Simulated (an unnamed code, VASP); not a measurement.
**TiB2: VASP beside the unnamed code**

File INCAR:

```
SYSTEM = TiB2
ALGO = Normal
EDIFF = 1E-7
EDIFFG = -0.001
ENCUT = 600
IBRION = 2
ISIF = 3
ISMEAR = -1
LASPH = .True.
LCHARG = .False.
LREAL = .False.
LWAVE = .False.
NELM = 60
NSW = 80
PREC = Accurate
SIGMA = 0.15
```

File KPOINTS:

```
k-points
0
Gamma
  15 15 12
  0 0 0
```

File POSCAR:

```
TiB2
1.0
    2.9938019872      0.0000000029      0.0000000000
   -1.4969009961      2.5927085733      0.0000000000
    0.0000000000      0.0000000000      3.1591707103
Ti B
1 2
Direct
    0.0000000000      0.0000000000      0.0000000000
    0.3333333333      0.6666666667      0.5000000000
    0.6666666667      0.3333333333      0.5000000000
```

Input for the unnamed code:

```yaml
crystal:
  lattice:
    - [2.9938019908, 2.9e-09, 0.0]
    - [-1.4969009979, 2.5927085765, 0.0]
    - [0.0, 0.0, 3.1591707131]
  atoms:
    - { symbol: Ti, position: [0.0, 0.0, 0.0] }
    - { symbol: B, position: [0.3333333333, 0.6666666667, 0.5] }
    - { symbol: B, position: [0.6666666667, 0.3333333333, 0.5] }
basis:
  ecutwfc: 600.0
kpoints:
  mp_grid: { grid: [15, 15, 12] }
hamiltonian:
  xc: lda
  pseudopotentials: { kind: paw, paw: { folder: soft_1 } }
scf:
  occupations: { method: fermi_dirac, width: 0.15 }
output:
  forces: true
  stress: true
  eigenvalues: true
relax:
  adjacent_minimum: "off"
  f_tol: 0.001
  max_steps: 60
  cell: { stress_tol: 0.01 }
```

Alike in both runs: task relaxation of cell and atoms; functional LDA; k mesh 15 × 15 × 12; occupations fermi-dirac, width 0.15 eV; no spin polarisation.

```csv
,VASP,unnamed code
version,VASP 6.6.1,unnamed code
potentials or method,"VASP PAW LDA potentials, release 64 (Ti_sv, B), cutoff 600 eV","scalar-relativistic, plane waves, PAW"
valence electrons in the cell,18,18
```

```csv
,VASP,unnamed code,unnamed code less VASP
"gap on the k mesh at the Fermi level, each at its own relaxed structure (eV)",none,none,-
relaxed volume (Å³/atom),8.19,8.18,-0.018
relaxed cell length with the largest relative difference (Å),3.162,3.159,-0.0028
```

LDA's correlation is that of Perdew and Zunger in VASP and of Perdew and Wang (1992) in the unnamed code. A gap of «none» marks a metal or a gap that the smearing closes.

Time and hardware:

- unnamed code: 4 s of wall time on 4 threads of an Intel Xeon 6975P-C (Granite Rapids), started by `dft run input.yaml --threads 4 --pin off --max-ram 10240MiB --backend cpu --events-out ev --progress --plain --runs-dir out`.

Each time is that of a single run on a shared host, so it is rough. The unnamed code's time covers its whole relaxation, of 4 steps. The unnamed code was a development build. These times show the scale of the cost.
